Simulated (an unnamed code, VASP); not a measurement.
## P5C in VASP and in the unnamed code

```
P C
1.0
     5.56052    0.00000    0.00000
    -2.78026    4.81555    0.00000
     0.00000    0.00000    4.51311
P C
5 1
Direct
  0.50000 0.00000 0.50000
  0.50000 0.50000 0.50000
  0.00000 0.50000 0.50000
  0.33333 0.66667 0.00000
  0.66667 0.33333 0.00000
  0.00000 0.00000 0.00000
```

Change from the starting cell: species swapped into the DyCo5 type (P6/mmm, No. 191).

Alike in both runs: task single point; functional PBE; k mesh 6 × 6 × 4; occupations gaussian, width 0.1 eV; no spin polarisation.

```csv
,VASP,unnamed code
version,VASP 6.6.1,unnamed code
potentials or method,"VASP PAW PBE potentials, release 64 (P, C)","scalar-relativistic, plane waves, PAW"
plane-wave cutoff (eV),520,420
valence electrons in the cell,29,29
```

The unnamed code gave:

* gap on the k mesh at the Fermi level (eV): none
* pressure (GPa): -13.7
* traceless stress, the component that is largest in VASP (GPa): 1.45

**Question.** Estimate VASP's values.

**Answer.** gap on the k mesh at the Fermi level (eV): none; pressure (GPa): -13.8; traceless stress, the component that is largest in VASP (GPa): 1.44.

A gap of «none» marks a metal or a gap that the smearing closes.

Time and hardware:

- unnamed code: 3.8 s of wall time on 1 thread of an Arm Neoverse V1, started by `dft run input.yaml --threads 1 --pin off --max-ram 2560MiB --backend cpu --events-out ev --progress --plain --runs-dir out`.

Each run was timed once on a host shared with other jobs, which can slow it. A time includes anything else that the run computed. The unnamed code was a development build.
